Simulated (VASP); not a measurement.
# Ga16HN16 (a cell with a defect) in VASP: relaxation of the atoms with PBE

Aim: the relaxation of the atoms of Ga16HN16 (a cell with a defect) with PBE.

Program: VASP 6.6.1. These are calculated values, not measurements. Logs are shortened: lines on timing, memory, paths and dates and some standing lists are left out, and cuts for length are marked.

### Step 1. The cell of the first run

The cell holds a defect, 33 atoms: a = 6.437 Å, b = 6.437 Å, c = 10.487 Å, α = 90.00°, β = 90.00°, γ = 120.00°.

### Step 2. Relaxation of the atoms, PBE

File INCAR:

```
ALGO = Normal
EDIFF = 1E-7
EDIFFG = -0.03
ENCUT = 520
GGA = PE
GGA_COMPAT = F
IBRION = 2
ISIF = 2
ISMEAR = 0
ISYM = -1
LASPH = T
LCHARG = F
LREAL = Auto
LWAVE = F
NELECT = 290.0
NELM = 120
NELMIN = 4
NSW = 100
PREC = Accurate
SIGMA = 0.01
```

File KPOINTS:

```
explicit points
1
Reciprocal
  0.25000000   0.25000000   0.25000000 1
```

File POSCAR:

```
Ga16HN16
1.0
    6.4372426900      0.0000000000      0.0000000000
   -3.2186213500      5.5748157000      0.0000000000
    0.0000000000      0.0000000000     10.4870679900
Ga N H
16 16 1
Direct
    0.3333333300      0.1666666700      0.2495684300
    0.1666666700      0.3333333300      0.4995684300
    0.3333333300      0.1666666700      0.7495684300
    0.1666666700      0.3333333300      0.9995684300
    0.3333333300      0.6666666700      0.2495684300
    0.1666666700      0.8333333300      0.4995684300
    0.3333333300      0.6666666700      0.7495684300
    0.1666666700      0.8333333300      0.9995684300
    0.8333333300      0.1666666700      0.2495684300
    0.6666666700      0.3333333300      0.4995684300
    0.8333333300      0.1666666700      0.7495684300
    0.6666666700      0.3333333300      0.9995684300
    0.8333333300      0.6666666700      0.2495684300
    0.6666666700      0.8333333300      0.4995684300
    0.8333333300      0.6666666700      0.7495684300
    0.6666666700      0.8333333300      0.9995684300
    0.3333333300      0.1666666700      0.4379315700
    0.1666666700      0.3333333300      0.1879315700
    0.3333333300      0.1666666700      0.9379315700
    0.1666666700      0.3333333300      0.6879315700
    0.3333333300      0.6666666700      0.4379315700
    0.1666666700      0.8333333300      0.1879315700
    0.3333333300      0.6666666700      0.9379315700
    0.1666666700      0.8333333300      0.6879315700
    0.8333333300      0.1666666700      0.4379315700
    0.6666666700      0.3333333300      0.1879315700
    0.8333333300      0.1666666700      0.9379315700
    0.6666666700      0.3333333300      0.6879315700
    0.8333333300      0.6666666700      0.4379315700
    0.6666666700      0.8333333300      0.1879315700
    0.8333333300      0.6666666700      0.9379315700
    0.6666666700      0.8333333300      0.6879315700
    0.0000000000      0.0000000000      0.0937500000
```

Potentials or basis: VASP PAW PBE potentials, release 64 (Ga_d, N, H).

On the command line:

```sh
cat potpaw_PBE.64/Ga_d/POTCAR potpaw_PBE.64/N/POTCAR potpaw_PBE.64/H/POTCAR > POTCAR
mpirun -np 1 vasp_std > vasp.out
```

OUTCAR:

```text
EDIFF = 1E-7
   EDIFFG = -0.03
   ENCUT = 520
   GGA = PE
   IBRION = 2
   ISIF = 2
   ISMEAR = 0
   ISYM = -1
   LASPH = T
   LREAL = Auto
   NELECT = 290.0
   NELM = 120
   NELMIN = 4
   NSW = 100
   PREC = Accurate

 ion  position               nearest neighbor table
   1  0.333  0.167  0.250-  18 1.97  26 1.97  22 1.97  17 1.98
   2  0.167  0.333  0.500-  17 1.97  25 1.97  21 1.97  20 1.98
   3  0.333  0.167  0.750-  20 1.97  28 1.97  24 1.97  19 1.98
   4  0.167  0.333  1.000-  19 1.97  27 1.97  23 1.97  18 1.98
   5  0.333  0.667  0.250-  22 1.97  30 1.97  18 1.97  21 1.98
   6  0.167  0.833  0.500-  21 1.97  29 1.97  17 1.97  24 1.98
[... 24 lines left out ...]
  31  0.833  0.667  0.938-  16 1.97   8 1.97  12 1.97  15 1.98
  32  0.667  0.833  0.688-  15 1.97   7 1.97  11 1.97  14 1.98
  33  0.000  0.000  0.094-

IMPORTANT INFORMATION: All symmetrisations will be switched off!
NOSYMM: (Re-)initialisation of all symmetry stuff for point group C_1.

----------------------------------------------------------------------------------------

                                     Primitive cell

  volume of cell :     376.3436

  direct lattice vectors                    reciprocal lattice vectors
     6.437242690  0.000000000  0.000000000     0.155346015  0.089689064  0.000000000
    -3.218621350  5.574815700  0.000000000     0.000000000  0.179378127  0.000000000
     0.000000000  0.000000000 10.487067990     0.000000000  0.000000000  0.095355537

  length of vectors
     6.437242690  6.437242693 10.487067990     0.179378127  0.179378127  0.095355537

  position of ions in fractional coordinates (direct lattice)
     0.333333330  0.166666670  0.249568430
     0.166666670  0.333333330  0.499568430
     0.333333330  0.166666670  0.749568430
     0.166666670  0.333333330  0.999568430
     0.333333330  0.666666670  0.249568430
     0.166666670  0.833333330  0.499568430
[... 25 lines left out ...]
     0.666666670  0.833333330  0.687931570
     0.000000000  0.000000000  0.093750000

  ion indices of the primitive-cell ions
   primitive index   ion index
                 1           1
                 2           2
                 3           3
                 4           4
                 5           5
                 6           6
[... 25 lines left out ...]
                32          32
                33          33

----------------------------------------------------------------------------------------

 KPOINTS: explicit points

Read explicit list of k-points.

 Found      1 k-points:

 Following reciprocal coordinates:
            Coordinates               Weight
  0.250000  0.250000  0.250000      1.000000
   k-points           NKPTS =      1   k-points in BZ     NKDIM =      1   number of bands    NBANDS=    174
   number of dos      NEDOS =    301   number of ions     NIONS =     33
   total plane-waves  NPLWV = 184320
   dimension x,y,z NGX =    48 NGY =   48 NGZ =   80
   dimension x,y,z NGXF=    96 NGYF=   96 NGZF=  160
   ions per type =              16  16   1
   NGX,Y,Z   is equivalent  to a cutoff of  12.40, 12.40, 12.68 a.u.
   NGXF,Y,Z  is equivalent  to a cutoff of  24.79, 24.79, 25.36 a.u.
 SYSTEM =  unknown system
   PREC   = accura    normal or accurate (medium, high low for compatibility)
   ISTART =      0    job   : 0-new  1-cont  2-samecut
   ICHARG =      2    charge: 1-file 2-atom 10-const
   ISPIN  =      1    spin polarized calculation?
   LNONCOLLINEAR =      F non collinear calculations
   LSORBIT =      F    spin-orbit coupling
   LASPH  =      T    aspherical Exc in radial PAW
   ENCUT  =  520.0 eV  38.22 Ry    6.18 a.u.  11.97 11.97 19.50*2*pi/ulx,y,z
   NELM   =    120;   NELMIN=  4; NELMDL= -5     # of ELM steps
   EDIFF  = 0.1E-06   stopping-criterion for ELM
   LREAL  =      T    real-space projection
   EDIFFG = -.3E-01   stopping-criterion for IOM
   NSW    =    100    number of steps for IOM
   IBRION =      2    ionic relax: 0-MD 1-quasi-New 2-CG
   NFREE  =      1    steps in history (QN), initial steepest desc. (CG)
   ISIF   =      2    stress and relaxation
   ISYM   =     -1    0-nonsym 1-usesym 2-fastsym
   POTIM  = 0.5000    time-step for ionic-motion
   TEBEG  =    0.0;   TEEND  =   0.0 temperature during run
   PSTRESS=    0.0 pullay stress
   NELECT =     290.0000    total number of electrons
   NUPDOWN=      -1.0000    fix difference up-down
   EMIN   =  10.00;   EMAX   =-10.00  energy-range for DOS
   EFERMI =   0.00;   METHOD = LEGACY
   ISMEAR =     0;   SIGMA  =   0.01  broadening in eV -4-tet -1-fermi 0-gaus
   EFERMI_NEDOS =   21; number of points for ismear=-14 and -15
   IALGO  =     38    algorithm
   IMIX   =      4    mixing-type and parameters
     AMIX     =   0.40;   BMIX     =  1.00
     AMIX_MAG =   1.60;   BMIX_MAG =  1.00
  volume/ion in A,a.u.               =      11.40        76.96
  Fermi-wavevector in a.u.,A,eV,Ry     =   1.500880  2.836252 30.649043  2.252641
  Thomas-Fermi vector in A             =   2.612323
   LORBIT       =      0    0 simple, 1 ext, 2 COOP (PROOUT), +10 PAW based schemes
   GGA     = PE    functional components
   LHFCALC =     F    Hartree Fock is set to
   AEXX    =    0.0000 exact exchange contribution
   IVDW    =     0    specifies the selected vdW correction
   LEPSILON=     F    determine dielectric tensor
   LRPA    =     F    only Hartree local field effects (RPA)
 conjugate gradient relaxation of ions
 non-spin polarized calculation
 Gauss-broadening in eV      SIGMA  =   0.01
  energy-cutoff  :      520.00
  volume of cell :      376.34
 maximum number of plane-waves:     10144
 NGX is ok and might be reduce to    48
   NGX = 23   NGY = 23   NGZ = 39

--------------------------------------- Ionic step        1  -------------------------------------------

 number of electron     289.9999649 magnetization

 Free energy of the ion-electron system (eV)
  ---------------------------------------------------
  ext. energy  EPLUGINS =         0.00000000
  ---------------------------------------------------
  free energy    TOTEN  =      -191.41640250 eV

  energy without entropy =     -191.41640250  energy(sigma->0) =     -191.41640250

------------------------ aborting loop because EDIFF is reached ----------------------------------------

  FORCE on cell =-STRESS in cart. coord.  units (eV):
  Direction    XX          YY          ZZ          XY          YZ          ZX
  --------------------------------------------------------------------------------------
  -------------------------------------------------------------------------------------
  Total       13.2128219      6.5692949     19.5679451     -5.7712326      0.0706140     -0.3731673
  in kB       56.2498906     27.9669340     83.3050489    -24.5694072      0.3006193     -1.5886552
  external PRESSURE =      55.8406245 kB  Pullay stress =       0.0000000 kB
[... 182 lines left out ...]
  FREE ENERGIE OF THE ION-ELECTRON SYSTEM (eV)
  ---------------------------------------------------
  free  energy   TOTEN  =      -192.2789262314 eV

  energy  without entropy=     -192.2789262314  energy(sigma->0) =     -192.27892623

[... ionic steps 4 to 13 ...]

--------------------------------------- Ionic step       14  -------------------------------------------

 number of electron     289.9999927 magnetization

------------------------ aborting loop because EDIFF is reached ----------------------------------------

  FORCE on cell =-STRESS in cart. coord.  units (eV):
  Direction    XX          YY          ZZ          XY          YZ          ZX
  --------------------------------------------------------------------------------------
  -------------------------------------------------------------------------------------
  Total       12.5613362      6.5336449     20.1568213     -5.3243620      0.2290005     -0.4946355
  in kB       53.4763729     27.8151642     85.8120242    -22.6669807      0.9749057     -2.1057724
  external PRESSURE =      55.7011871 kB  Pullay stress =       0.0000000 kB
[... 119 lines left out ...]
  energy  without entropy=     -192.5577663056  energy(sigma->0) =     -192.55776631

--------------------------------------- Ionic step       16  -------------------------------------------

 number of electron     289.9999936 magnetization

 Free energy of the ion-electron system (eV)
  ---------------------------------------------------
  ext. energy  EPLUGINS =         0.00000000
  ---------------------------------------------------
  free energy    TOTEN  =      -192.55818270 eV

  energy without entropy =     -192.55818270  energy(sigma->0) =     -192.55818270

 E-fermi :   6.3838     XC(G=0): -11.6084

 val. band max:        6.2686405545   @ k =   0.2500   0.2500   0.2500
 cond. band min:       9.0150662516   @ k =   0.2500   0.2500   0.2500
 fundamental gap:      2.7464256971
 Fermi energy:         6.3838385700

 k-point     1 :       0.2500    0.2500    0.2500
  band No.  band energies     occupation
      1     -10.4479      2.00000
      2     -10.2034      2.00000
      3     -10.1686      2.00000
      4     -10.1525      2.00000
      5     -10.0091      2.00000
      6      -9.9929      2.00000
[... 149 lines left out ...]
    156      10.9339      0.00000
    157      11.1698      0.00000
 [bands above 157 left out]

------------------------ aborting loop because EDIFF is reached ----------------------------------------

  FORCE on cell =-STRESS in cart. coord.  units (eV):
  Direction    XX          YY          ZZ          XY          YZ          ZX
  --------------------------------------------------------------------------------------
  -------------------------------------------------------------------------------------
  Total       12.5959640      6.5356097     20.1236750     -5.3586161      0.2356007     -0.5145103
  in kB       53.6237910     27.8235287     85.6709131    -22.8128081      1.0030040     -2.1903836
  external PRESSURE =      55.7060776 kB  Pullay stress =       0.0000000 kB
[... 48 lines left out ...]
  FREE ENERGIE OF THE ION-ELECTRON SYSTEM (eV)
  ---------------------------------------------------
  free  energy   TOTEN  =      -192.5581826962 eV

  energy  without entropy=     -192.5581826962  energy(sigma->0) =     -192.55818270

 reached required accuracy - stopping structural energy minimisation
```

It took 26 min on 1 thread of AMD EPYC 9R45 (Zen 5), shared host; peak memory 0.49 GiB.

Results:

```
Free energy                  : -192.5582 eV
Energy gained by relaxing    : 34.6 meV/atom
Ionic steps                  : 16
Largest force after relaxing : 0.027 eV/Å
```

Forces in eV/Å, atoms in the order of the input:
```
Ga  -0.008 -0.001 -0.006
Ga  -0.001 -0.003  0.004
Ga   0.005 -0.003 -0.006
Ga  -0.002  0.001 -0.003
Ga  -0.003  0.000  0.014
Ga  -0.007  0.004  0.011
Ga   0.009 -0.004 -0.005
Ga   0.020 -0.011 -0.010
Ga  -0.001  0.000 -0.003
Ga  -0.005  0.002  0.010
Ga   0.001  0.000 -0.009
Ga  -0.002  0.002 -0.010
Ga  -0.004  0.006 -0.005
Ga   0.002  0.002  0.005
Ga   0.007 -0.003 -0.005
Ga   0.000  0.002 -0.002
N   -0.005  0.003 -0.007
N   -0.006  0.010  0.015
N   -0.003 -0.009  0.019
N    0.008  0.002 -0.014
N   -0.005  0.003 -0.026
N   -0.006  0.002  0.010
N    0.007 -0.002 -0.001
N    0.009 -0.004 -0.012
N    0.000  0.000 -0.005
N   -0.003  0.001  0.021
N    0.005 -0.002  0.012
N   -0.001  0.000 -0.004
N   -0.005  0.003 -0.007
N   -0.012 -0.002  0.015
N    0.008  0.007  0.018
N    0.003 -0.006 -0.016
H   -0.005  0.002  0.002
```

The path:
```csv
step,energy change (eV),largest force (eV/Å),pressure (GPa)
1,0.0000,2.2476,5.58
2,-0.8350,1.2715,5.67
3,-0.8625,1.1205,5.58
4,-1.0198,0.7223,5.53
5,-1.0246,0.6733,5.55
6,-1.1090,0.3602,5.51
7,-1.1153,0.3383,5.51
8,-1.1317,0.1746,5.53
9,-1.1318,0.2073,5.53
10,-1.1376,0.0898,5.54
11,-1.1379,0.0896,5.54
12,-1.1404,0.0536,5.57
13,-1.1404,0.0530,5.57
14,-1.1413,0.0311,5.57
15,-1.1414,0.0365,5.57
16,-1.1418,0.0268,5.57
```

Final structure:
```
Ga N H
1.0
     6.43724    0.00000    0.00000
    -3.21862    5.57482    0.00000
     0.00000    0.00000   10.48707
Ga N H
16 16 1
Cartesian
  1.5951 0.9193 2.6071
  -0.0112 1.8654 5.2537
  1.6338 0.9260 7.8384
  -0.0034 1.7581 0.0362
  -0.0003 3.7167 2.6705
  -1.6149 4.6477 5.2505
  0.0164 3.7095 7.9444
  -1.6868 4.6889 0.0174
  4.8365 0.9237 2.6165
  3.2048 1.8646 5.2156
  4.8286 0.9303 7.8448
  3.2113 1.8602 10.4439
  3.2191 3.7306 2.6086
  1.5968 4.6517 5.2535
  3.2346 3.6964 7.8389
  1.7013 4.7011 0.0376
  1.5972 0.9287 4.6000
  -0.0086 1.9041 2.0585
  1.6587 0.9488 9.7636
  0.0102 1.8611 7.2217
  -0.0046 3.7186 4.6455
  -1.5775 4.6254 2.0329
  0.0122 3.7141 9.9075
  -1.5909 4.6359 7.2153
  4.8202 0.9339 4.6084
  3.2126 1.8604 1.9675
  4.7741 0.9635 9.7745
  3.2270 1.8532 7.1628
  3.2120 3.7254 4.6015
  1.5668 4.6297 2.0626
  3.2285 3.6595 9.7625
  1.6149 4.6387 7.2215
  6.4207 0.0057 0.6925
```

Levels at points of the mesh, in eV from the Fermi level:
```csv
k point,band 141,band 142,band 143,band 144,band 145,band 146,band 147,band 148,band 149,band 150
"(0.25, 0.25, 0.25)",-2.42,-2.36,-1.93,-1.90,-0.12,2.63,3.33,3.49,3.51,3.61
```

Caveat: the cell carries a net charge on a neutralising background, which shifts energy and pressure; the cell is charged against a uniform background, so pressure and absolute levels hang on convention.
